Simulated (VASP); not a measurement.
Set up this calculation in VASP 6.6.1, as the native input.

| Property | Result |
| --- | --- |
| Task | relaxation of cell and atoms |
| Functional | revPBE |
| Potentials or basis | VASP PAW PBE potentials, release 64 (V_sv) |
| Cutoff | 500 eV |
| k mesh | 10 × 10 × 10 |
| Occupations | fermi-dirac, width 0.1 eV |
| Spin | no spin polarisation |
| Dipole correction | no |
| Further INCAR settings | ALGO = Normal; EDIFF = 1e-07; IBRION = 2; EDIFFG = -0.01; NSW = 80; ISIF = 3 |

The structure of V lies in POSCAR:

```
V
1.0
    0.0000000000      2.6526688921      2.6526688921
    2.6526688921      0.0000000000      2.6526688921
    2.6526688921      2.6526688921      0.0000000000
V
2
Direct
    0.1250000000      0.1250000000      0.1250000000
    0.8750000000      0.8750000000      0.8750000000
```

This isn't the form of V at room conditions, which is bcc.

The input as run:

INCAR

```
SYSTEM = V
PREC = Accurate
ENCUT = 500
EDIFF = 1E-7
ISMEAR = -1
SIGMA = 0.1
LREAL = .FALSE.
LASPH = .TRUE.
NELM = 120
ALGO = Normal
ISIF = 3
LWAVE = .FALSE.
LCHARG = .FALSE.
GGA = RE
IBRION = 2
NSW = 80
EDIFFG = -0.01
GGA_COMPAT = .FALSE.
NELMIN = 4
```

KPOINTS

```
regular mesh
0
G
  10 10 10
  0 0 0
```

Potentials or basis: VASP PAW PBE potentials, release 64 (V_sv).

The run is started by

```sh
$ cat potpaw_PBE.64/V_sv/POTCAR > POTCAR
$ mpirun -np 1 vasp_std > vasp.out
```

Results of the run:

```yaml
Relaxed_volume: 19.40 Å³/atom
Relaxed_cell: a = 3.800 Å, b = 3.800 Å, c = 3.800 Å, α = 60.00°, β = 60.00°, γ = 60.00°
Space_group_after_relaxing_to_0.1_Å: Fd-3m (No. 227)
Energy_gained_by_relaxing: 5.6 meV/atom
Ionic_steps: 3
Pressure_after_relaxing: 0.0 GPa
Band_gap_on_the_k_mesh: zero (bands 13 and 14 overlap by 0.84 eV)
```

Caveat: the PAW data sets were made with another functional, which shifts forces and pressure a little.

Run time: 2.1 min on 1 thread of Intel(R) Xeon(R) Processor (Emerald Rapids) (shared host), peak memory 0.17 GiB.
